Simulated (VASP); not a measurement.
# SiO2 (I-42d) in VASP: notebook

The runs below take SiO2 through relaxation of cell and atoms, with PBE.

Program: VASP 6.6.1. These are calculated values, not measurements. Logs are shortened: lines on timing, memory, paths and dates and some standing lists are left out, and cuts for length are marked.

**1. The cell of the first run**

Symmetry: I-42d, No. 122, tetragonal system. The conventional cell has a = 4.858 Å, b = 4.858 Å, c = 7.326 Å, α = 90.00°, β = 90.00°, γ = 90.00°. Si (site symmetry -4) has 4 O at 1.63 Å within 2.2 Å. Within 2.2 Å of O (site symmetry 2) lie 2 Si at 1.63 Å.

**2. Relaxation of cell and atoms, PBE, target pressure 2 GPa, at which the enthalpy is minimised**

File INCAR:

```
PREC = Accurate ; ENCUT = 600
EDIFF = 1E-7 ; ISMEAR = 0
SIGMA = 0.01 ; LREAL = False
LASPH = True ; NELM = 120
ALGO = Normal ; ISIF = 3
LWAVE = False ; LCHARG = False
GGA = PE ; IBRION = 2
NSW = 80 ; EDIFFG = -0.001
PSTRESS = 20.0 ; GGA_COMPAT = False
NELMIN = 4
```

File KPOINTS:

```
regular mesh
0
Gamma
  8 8 8
```

File POSCAR:

```
SiO2
1.0
   -2.4289805501      2.4289805501      3.6629364921
    2.4289805501     -2.4289805501      3.6629364921
    2.4289805501      2.4289805501     -3.6629364921
Si O
2 4
Direct
    0.0000000000      0.0000000000      0.0000000000
    0.7500000000      0.2500000000      0.5000000000
    0.9929021943      0.6250000000      0.8679021943
    0.3750000000      0.2429021943      0.3679021943
    0.7570978057      0.1250000000      0.1320978057
    0.8750000000      0.0070978057      0.6320978057
```

Potentials or basis: VASP PAW PBE potentials, release 64 (Si, O).

On the command line:

```bash
$ cat potpaw_PBE.64/Si/POTCAR potpaw_PBE.64/O/POTCAR > POTCAR
$ mpirun -np 1 vasp_std > vasp.out
```

OUTCAR:

```text
PREC = Accurate
   ENCUT = 600
   EDIFF = 1E-7
   ISMEAR = 0
   LREAL = False
   LASPH = True
   NELM = 120
   ISIF = 3
   GGA = PE
   IBRION = 2
   NSW = 80
   EDIFFG = -0.001
   PSTRESS = 20.0
   NELMIN = 4

 ion  position               nearest neighbor table
   1  0.000  0.000  0.000-   4 1.63   3 1.63   5 1.63   6 1.63   2 3.04   2 3.04   2 3.04   2 3.04

   2  0.750  0.250  0.500-   3 1.63   4 1.63   5 1.63   6 1.63   1 3.04   1 3.04   1 3.04   1 3.04

   3  0.993  0.625  0.868-   2 1.63   1 1.63
   4  0.375  0.243  0.368-   1 1.63   2 1.63
   5  0.757  0.125  0.132-   1 1.63   2 1.63
   6  0.875  0.007  0.632-   1 1.63   2 1.63

  LATTYP: Found a body centered tetragonal cell.
 ALAT       =     4.8579611002
 C/A-ratio  =     1.5080139246

  Lattice vectors:

 A1 = (  -2.4289805501,   2.4289805501,   3.6629364921)
 A2 = (   2.4289805501,  -2.4289805501,   3.6629364921)
 A3 = (   2.4289805501,   2.4289805501,  -3.6629364921)

Analysis of symmetry for initial positions (statically):
=====================================================================
 Subroutine PRICEL returns:
 Original cell was already a primitive cell.

 Routine SETGRP: Setting up the symmetry group for a
 body centered tetragonal supercell.

 Subroutine GETGRP returns: Found  8 space group operations
 (whereof  4 operations were pure point group operations)
 out of a pool of 16 trial point group operations.

The static configuration has the point symmetry S_4 .
 The point group associated with its full space group is D_2d.

Analysis of symmetry for dynamics (positions and initial velocities):
=====================================================================
 Subroutine PRICEL returns:
 Original cell was already a primitive cell.

 Routine SETGRP: Setting up the symmetry group for a
 body centered tetragonal supercell.

 Subroutine GETGRP returns: Found  8 space group operations
 (whereof  4 operations were pure point group operations)
 out of a pool of 16 trial point group operations.

The dynamic configuration has the point symmetry S_4 .
 The point group associated with its full space group is D_2d.

 Subroutine INISYM returns: Found  8 space group operations
 (whereof  4 operations are pure point group operations),
 and found     1 'primitive' translations

----------------------------------------------------------------------------------------

                                     Primitive cell

  volume of cell :      86.4445

  direct lattice vectors                    reciprocal lattice vectors
    -2.428980550  2.428980550  3.662936492     0.000000000  0.205847675  0.136502503
     2.428980550 -2.428980550  3.662936492     0.205847675  0.000000000  0.136502503
     2.428980550  2.428980550 -3.662936492     0.205847675  0.205847675  0.000000000

  length of vectors
     5.021652793  5.021652793  5.021652793     0.246994330  0.246994330  0.291112574

  position of ions in fractional coordinates (direct lattice)
     0.000000000  0.000000000  0.000000000
     0.750000000  0.250000000  0.500000000
     0.992902194  0.625000000  0.867902194
     0.375000000  0.242902194  0.367902194
     0.757097806  0.125000000  0.132097806
     0.875000000  0.007097806  0.632097806

  ion indices of the primitive-cell ions
   primitive index   ion index
                 1           1
                 2           2
                 3           3
                 4           4
                 5           5
                 6           6

----------------------------------------------------------------------------------------

 KPOINTS: regular mesh

Automatic generation of k-mesh.
 Grid dimensions read from file:
 generate k-points for:    8    8    8

 Generating k-lattice:

  Cartesian coordinates                     Fractional coordinates (reciprocal lattice)
     0.000000000  0.025730959  0.017062813     0.125000000  0.000000000  0.000000000
     0.025730959  0.000000000  0.017062813     0.000000000  0.125000000  0.000000000
     0.025730959  0.025730959  0.000000000     0.000000000  0.000000000  0.125000000

  Length of vectors
     0.030874291  0.030874291  0.036389072

  Shift w.r.t. Gamma in fractional coordinates (k-lattice)
     0.000000000  0.000000000  0.000000000

 Subroutine IBZKPT returns following result:
 ===========================================

 Found     59 irreducible k-points:

 Following reciprocal coordinates:
            Coordinates               Weight
  0.000000  0.000000  0.000000      1.000000
  0.125000  0.000000  0.000000      8.000000
  0.250000  0.000000  0.000000      8.000000
  0.375000  0.000000 -0.000000      8.000000
  0.500000  0.000000  0.000000      4.000000
  0.125000  0.125000  0.000000      8.000000
[... 16 lines left out ...]
  0.250000  0.125000  0.125000     16.000000
  0.375000  0.125000  0.125000      8.000000
 [... further k-points ...]
   k-points           NKPTS =     59   k-points in BZ     NKDIM =     59   number of bands    NBANDS=     20
   number of dos      NEDOS =    301   number of ions     NIONS =      6
   total plane-waves  NPLWV =  64000
   dimension x,y,z NGX =    40 NGY =   40 NGZ =   40
   dimension x,y,z NGXF=    80 NGYF=   80 NGZF=   80
   ions per type =               2   4
   NGX,Y,Z   is equivalent  to a cutoff of  13.24, 13.24, 13.24 a.u.
   NGXF,Y,Z  is equivalent  to a cutoff of  26.48, 26.48, 26.48 a.u.
 SYSTEM =  unknown system
   PREC   = accura    normal or accurate (medium, high low for compatibility)
   ISTART =      0    job   : 0-new  1-cont  2-samecut
   ICHARG =      2    charge: 1-file 2-atom 10-const
   ISPIN  =      1    spin polarized calculation?
   LNONCOLLINEAR =      F non collinear calculations
   LSORBIT =      F    spin-orbit coupling
   LASPH  =      T    aspherical Exc in radial PAW
   ENCUT  =  600.0 eV  44.10 Ry    6.64 a.u.  10.03 10.03 10.03*2*pi/ulx,y,z
   NELM   =    120;   NELMIN=  4; NELMDL= -5     # of ELM steps
   EDIFF  = 0.1E-06   stopping-criterion for ELM
   LREAL  =      F    real-space projection
   EDIFFG = -.1E-02   stopping-criterion for IOM
   NSW    =     80    number of steps for IOM
   IBRION =      2    ionic relax: 0-MD 1-quasi-New 2-CG
   NFREE  =      1    steps in history (QN), initial steepest desc. (CG)
   ISIF   =      3    stress and relaxation
   ISYM   =      2    0-nonsym 1-usesym 2-fastsym
   POTIM  = 0.5000    time-step for ionic-motion
   TEBEG  =    0.0;   TEEND  =   0.0 temperature during run
   PSTRESS=   20.0 pullay stress
   NELECT =      32.0000    total number of electrons
   NUPDOWN=      -1.0000    fix difference up-down
   EMIN   =  10.00;   EMAX   =-10.00  energy-range for DOS
   EFERMI =   0.00;   METHOD = LEGACY
   ISMEAR =     0;   SIGMA  =   0.01  broadening in eV -4-tet -1-fermi 0-gaus
   EFERMI_NEDOS =   21; number of points for ismear=-14 and -15
   IALGO  =     38    algorithm
   IMIX   =      4    mixing-type and parameters
     AMIX     =   0.40;   BMIX     =  1.00
     AMIX_MAG =   1.60;   BMIX_MAG =  1.00
  volume/ion in A,a.u.               =      14.41        97.23
  Fermi-wavevector in a.u.,A,eV,Ry     =   1.175472  2.221320 18.799642  1.381735
  Thomas-Fermi vector in A             =   2.311852
   LORBIT       =      0    0 simple, 1 ext, 2 COOP (PROOUT), +10 PAW based schemes
   GGA     = PE    functional components
   LHFCALC =     F    Hartree Fock is set to
   AEXX    =    0.0000 exact exchange contribution
   IVDW    =     0    specifies the selected vdW correction
   LEPSILON=     F    determine dielectric tensor
   LRPA    =     F    only Hartree local field effects (RPA)
 conjugate gradient relaxation of ions
 non-spin polarized calculation
 Gauss-broadening in eV      SIGMA  =   0.01
  energy-cutoff  :      600.00
  volume of cell :       86.44
 maximum number of plane-waves:      2946
   NGX = 21   NGY = 21   NGZ = 21

--------------------------------------- Ionic step        1  -------------------------------------------

 number of electron      32.0000001 magnetization

 Free energy of the ion-electron system (eV)
  ---------------------------------------------------
  ext. energy  EPLUGINS =         0.00000000
  ---------------------------------------------------
  free energy    TOTEN  =       -47.45333324 eV

  energy without entropy =      -47.45333324  energy(sigma->0) =      -47.45333324

------------------------ aborting loop because EDIFF is reached ----------------------------------------

  FORCE on cell =-STRESS in cart. coord.  units (eV):
  Direction    XX          YY          ZZ          XY          YZ          ZX
  --------------------------------------------------------------------------------------
  -------------------------------------------------------------------------------------
  Total        1.0135638      1.0135638      1.0526671      0.0000000     -0.0000000      0.0000000
  in kB       18.7855626     18.7855626     19.5103112      0.0000000     -0.0000000      0.0000000
  external PRESSURE =      -0.9728546 kB  Pullay stress =      20.0000000 kB
[... 109 lines left out ...]
  energy  without entropy=      -47.4526548219  energy(sigma->0) =      -47.45265482

  enthalpy is  TOTEN    =       -46.3742680594 eV   P V=        1.0783867625

[... ionic steps 4 to 11 ...]

--------------------------------------- Ionic step       12  -------------------------------------------

 number of electron      32.0000000 magnetization

------------------------ aborting loop because EDIFF is reached ----------------------------------------
[... 79 lines left out ...]
--------------------------------------- Ionic step       14  -------------------------------------------

 number of electron      32.0000000 magnetization

 Free energy of the ion-electron system (eV)
  ---------------------------------------------------
  ext. energy  EPLUGINS =         0.00000000
  ---------------------------------------------------
  free energy    TOTEN  =       -47.45063472 eV

  energy without entropy =      -47.45063472  energy(sigma->0) =      -47.45063472

 E-fermi :  -0.2364     XC(G=0):  -8.4363

 val. band max:       -0.2766924022   @ k =   0.0000   0.0000   0.0000
 cond. band min:       5.7189966311   @ k =   0.0000   0.0000   0.0000
 fundamental gap:      5.9956890333
 Fermi energy:        -0.2364454256

 k-point     1 :       0.0000    0.0000    0.0000
  band No.  band energies     occupation
      1     -19.3292      2.00000
      2     -17.2605      2.00000
      3     -17.2605      2.00000
      4     -17.1859      2.00000
      5      -9.0783      2.00000
      6      -5.5665      2.00000
[... 541 lines left out ...]
     19       9.7074      0.00000
     20       9.7198      0.00000

 [... further k-points ...]

------------------------ aborting loop because EDIFF is reached ----------------------------------------

  FORCE on cell =-STRESS in cart. coord.  units (eV):
  Direction    XX          YY          ZZ          XY          YZ          ZX
  --------------------------------------------------------------------------------------
  -------------------------------------------------------------------------------------
  Total        1.0766483      1.0766483      1.0763584      0.0000000      0.0000000      0.0000000
  in kB       20.0062932     20.0062932     20.0009069      0.0000000      0.0000000      0.0000000
  external PRESSURE =       0.0044978 kB  Pullay stress =      20.0000000 kB
[... 25 lines left out ...]
  energy  without entropy=      -47.4506347214  energy(sigma->0) =      -47.45063472

  enthalpy is  TOTEN    =       -46.3743251140 eV   P V=        1.0763096075

 reached required accuracy - stopping structural energy minimisation
```

It took 13 min on 1 thread of Oxide Virtual Turin-like, shared host; peak memory 0.27 GiB.

Results:

```yaml
Free_energy: -47.4506 eV
Relaxed_volume: 14.37 Å³/atom
Relaxed_cell: a = 5.020 Å, b = 5.020 Å, c = 5.020 Å, α = 122.23°, β = 122.23°, γ = 86.18°
Space_group_after_relaxing_to_0.1_Å: I-42d (No. 122)
Energy_change_on_relaxing_the_run_minimises_the_enthalpy: +0.4 meV/atom
Ionic_steps: 14
Pressure_after_relaxing: 2.0 GPa
Band_gap_on_the_k_mesh: 6.00 eV
```

The path:
```
step  energy change (eV)  largest force (eV/Å)  pressure (GPa)  volume (Å³)
   1              0.0000                0.0038            1.90        86.44
   2              0.0014                0.0137            2.13        86.34
   3              0.0007                0.0052            2.02        86.39
   4              0.0006                0.0041            2.01        86.39
   5              0.0007                0.0041            2.01        86.39
   6              0.0009                0.0039            2.00        86.37
   7              0.0013                0.0039            1.99        86.33
   8              0.0012                0.0041            1.99        86.35
   9              0.0014                0.0023            1.98        86.33
  10              0.0021                0.0024            1.95        86.27
  11              0.0024                0.0013            1.97        86.25
  12              0.0030                0.0017            2.02        86.20
  13              0.0028                0.0010            2.01        86.21
  14              0.0027                0.0004            2.00        86.22
```

Final structure:
```
Si O
1.0
    -2.42490    2.42490    3.66580
     2.42490   -2.42490    3.66580
     2.42490    2.42490   -3.66580
Si O
2 4
Direct
  0.00000 0.00000 0.00000
  0.75000 0.25000 0.50000
  0.99366 0.62500 0.86866
  0.37500 0.24366 0.36866
  0.75634 0.12500 0.13134
  0.87500 0.00634 0.63134
```

Caveat: the cell is relaxed towards a set pressure, so the run minimises the enthalpy, not the energy. A hybrid or GW would open this gap; PBE tends to underestimate it.

[end of part 1 of 2]
